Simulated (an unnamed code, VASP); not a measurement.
Two plane-wave programs on AlN

```xyz
2
Lattice="0.0000 2.1847 2.1847 2.1847 0.0000 2.1847 2.1847 2.1847 0.0000" Properties=species:S:1:pos:R:3 pbc="T T T"
Al    0.0000    0.0000    0.0000
N     1.0924    1.0924    1.0924
```

Alike in both runs: functional r2SCAN; k mesh 10 × 10 × 10; occupations gaussian, width 0.02 eV; no spin polarisation.

The unnamed code relaxed the structure, and its values are those at the end. VASP's run is a single point on that final structure, the one shown.

```csv
,VASP,unnamed code
version,VASP 6.6.1,unnamed code
potentials or method,"VASP PAW PBE potentials, release 64 (Al, N)","scalar-relativistic, plane waves, PAW"
plane-wave cutoff (eV),660,500
valence electrons in the cell,8,8
```

The unnamed code gave:

| Quantity | Value |
| --- | --- |
| gap on the k mesh at the Fermi level (eV) | 3.93 |
| least direct gap on the mesh (eV) | 4.84 |
| pressure (GPa) | 0.0 |

Which values does VASP return?

gap on the k mesh at the Fermi level (eV): 3.93; least direct gap on the mesh (eV): 4.88; pressure (GPa): -0.3.

VASP's potentials were made for PBE, not for r2SCAN.

Time and hardware:

- unnamed code: 2.8 s of wall time on 4 threads of an Arm Neoverse V1, started by `dft run input.yaml --threads 4 --pin off --max-ram 10240MiB --backend cpu --events-out ev --progress --plain --runs-dir out`.

Each time is that of a single run on a host shared with other jobs, which can slow it. The unnamed code's time covers its whole relaxation, of 4 steps. The unnamed code was a development build. These times show the scale of the cost.
